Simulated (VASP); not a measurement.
BaTiO3: single point with LDA+U

Crystal: BaTiO3.

```xyz
10
Lattice="-2.8277 -1.6326 -2.3177 2.8277 -4.8977 0.0000 -2.8277 -1.6326 4.6355" Properties=species:S:1:pos:R:3 pbc="T T T"
Ba    0.0173   -6.4883    4.4750
Ba   -2.8449   -4.9396    0.1605
Ti   -0.0507   -6.4912    1.1667
Ti    0.0507   -3.3041   -0.9720
O    -2.9184   -3.1975    2.1689
O     0.0907   -4.8993   -0.0148
O    -1.2876   -5.6890    2.2893
O    -1.4829   -2.5067   -0.1352
O    -4.0760   -2.5422   -0.0739
O     1.1912   -2.3885   -0.0897
```

| Quantity | Value |
| --- | --- |
| Program | VASP 6.6.1 |
| Task | single point |
| Functional | LDA |
| Potentials or basis | VASP PAW LDA potentials, release 64 (Ba_sv, Ti_sv, O) |
| Cutoff | 600 eV |
| k mesh | 7 × 5 × 5 |
| Occupations | fermi-dirac, width 0.05 eV |
| Spin | no spin polarisation |
| Hubbard terms | Ti d U = 5.0 eV |
| Dipole correction | no |
| Further INCAR settings | ALGO = Normal; EDIFF = 1e-06; NBANDS = 51 |

```yaml
Pressure: 4.2 GPa
Largest_force: 4.380 eV/Å
Band_gap_on_the_k_mesh: 2.68 eV (least direct gap 2.75 eV)
```

Forces in eV/Å, atoms in the order of the input:
```
Ba   0.250 -0.952  1.279
Ba  -0.049  1.046 -0.936
Ti   2.333 -1.963 -1.323
Ti  -3.650  0.408 -2.387
O    0.658 -0.950  1.183
O   -0.423 -0.084 -0.136
O   -1.829  0.779  0.641
O    0.882 -0.100  0.162
O   -1.483  0.756 -0.309
O    3.313  1.059  1.827
```

Stress tensor (GPa, compression positive):
```
4.88 1.92 2.32
1.92 3.87 0.01
2.32 0.01 3.97
```

Levels at points of the mesh, in eV from the valence-band top:
```csv
k point,band 37,band 38,band 39,band 40,band 41,band 42,band 43,band 44
"(0.00, 0.00, 0.00)",-0.57,-0.43,-0.31,-0.07,2.68,2.81,2.91,4.14
```

Eigenvalues of the final occupation matrices:
| site | spin | trace | eigenvalues |
| --- | --- | --- | --- |
| site 3 d | 1 | 0.82 | 0.10 0.11 0.11 0.24 0.26 |
| site 3 d | 2 | 0.82 | 0.10 0.11 0.11 0.24 0.26 |
| site 4 d | 1 | 0.90 | 0.11 0.13 0.13 0.23 0.30 |
| site 4 d | 2 | 0.90 | 0.11 0.13 0.13 0.23 0.30 |

Run time: 3.2 min on 4 MPI ranks on Intel(R) Xeon(R) Platinum 8375C CPU @ 2.90GHz (Ice Lake) (shared host), peak memory 0.63 GiB a rank.

Caveat: the cell stands under pressure; spin-orbit coupling is left out, which moves the levels of the heavy elements; forces of over 1 eV/Å act on the atoms, so gaps and moduli don't describe the material at rest. A k mesh can miss the band edges.
